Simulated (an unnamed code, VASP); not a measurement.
# CaH3 in VASP and in the unnamed code

```
Ca H
1.0
     5.70302    0.00000    0.00000
    -2.85151    4.93896    0.00000
     0.00000    0.00000    2.96793
Ca H
2 6
Direct
  0.66667 0.33333 0.52729
  0.33333 0.66667 0.52729
  0.33507 0.00000 0.02729
  0.66493 0.00000 0.02729
  0.00000 0.33507 0.02729
  0.33507 0.33507 0.02729
  0.00000 0.66493 0.02729
  0.66493 0.66493 0.02729
```

Alike in both runs: functional PBE; k mesh 6 × 6 × 4; occupations gaussian, width 0.1 eV; no spin polarisation.

The unnamed code relaxed the structure, and its values are those at the end. VASP's run is a single point on that final structure, the one shown.

|  | VASP | unnamed code |
| --- | --- | --- |
| version | VASP 6.6.1 | unnamed code |
| potentials or method | VASP PAW PBE potentials, release 64 (Ca_sv, H), cutoff 500 eV | scalar-relativistic, plane waves, PAW |
| valence electrons in the cell | 26 | 26 |

```tsv
	VASP	unnamed code	unnamed code less VASP
gap on the k mesh at the Fermi level (eV)	none	none	-
pressure (GPa)	-0.2	-0.2	-0.04
rms of the force components (eV/Å)	0.004	0.001	-0.0032
```

A gap of «none» marks a metal or a gap that the smearing closes. With one functional, cell and mesh, what is left measures potentials, basis and numerics.

The k mesh is coarse, so the values compare programs but aren't converged.

Time and hardware:

|  | VASP | unnamed code |
| --- | --- | --- |
| wall time | not given | 130 s |
| run on | 1 core | 1 thread |
| processor | Intel Xeon 6975P-C (Granite Rapids) | AMD EPYC 7R43 (Zen 3) |
| launch command | `mpirun -np 1 vasp_std > vasp.out` | `dft run input.yaml --threads 1 --pin off --max-ram 2560MiB --backend cpu --events-out ev --progress --plain --runs-dir out` |

Each time is that of a single run on a shared host, so it is rough. The unnamed code's time covers its whole relaxation, of 24 steps. The unnamed code was a development build. These times show the scale of the cost.
